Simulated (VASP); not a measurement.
Li3Zn, 4 atoms in the cell. Symmetry: Imm2, No. 44, orthorhombic system. Conventional cell: a = 4.486 Å, b = 6.344 Å, c = 4.486 Å, α = 90.00°, β = 90.00°, γ = 90.00°. Li (site symmetry m) has 4 Zn at 2.66 to 2.84 Å and 10 Li at 2.75 to 3.17 Å within 3.5 Å. Within 3.6 Å of Li (site symmetry mm2) lie 8 Li at 2.75 Å and 6 Zn at 3.09 to 3.25 Å. Zn (site symmetry mm2) has 14 Li at 2.66 to 3.25 Å within 3.5 Å. 

| Quantity | Value |
| --- | --- |
| Program | VASP 6.6.1 |
| Task | single point |
| Functional | r2SCAN |
| Potentials or basis | VASP PAW PBE potentials, release 64 (Li_sv, Zn) |
| Cutoff | 520 eV |
| k mesh | 6 × 6 × 6 |
| Occupations | methfessel-paxton, width 0.15 eV |
| Spin | no spin polarisation |
| Dipole correction | no |
| Further INCAR settings | ALGO = Normal; EDIFF = 1e-07; NBANDS = 18 |

Potentials or basis: VASP PAW PBE potentials, release 64 (Li_sv, Zn).

Launch:

```console
$ cat potpaw_PBE.64/Li_sv/POTCAR potpaw_PBE.64/Zn/POTCAR > POTCAR
$ cp INCAR.step1 INCAR
$ mpirun -np 1 vasp_std > vasp.out
$ cp INCAR.step2 INCAR
$ mpirun -np 1 vasp_std > vasp.out
```

Hardware: 1 thread of Intel(R) Xeon(R) Platinum 8488C (Sapphire Rapids), with other jobs on the host.

**Question.** Estimate the wall time of this run.

**Answer.** It took 2.8 min on 1 thread of Intel(R) Xeon(R) Platinum 8488C (Sapphire Rapids) (shared host), peak memory 0.23 GiB. Counts: k points 46.
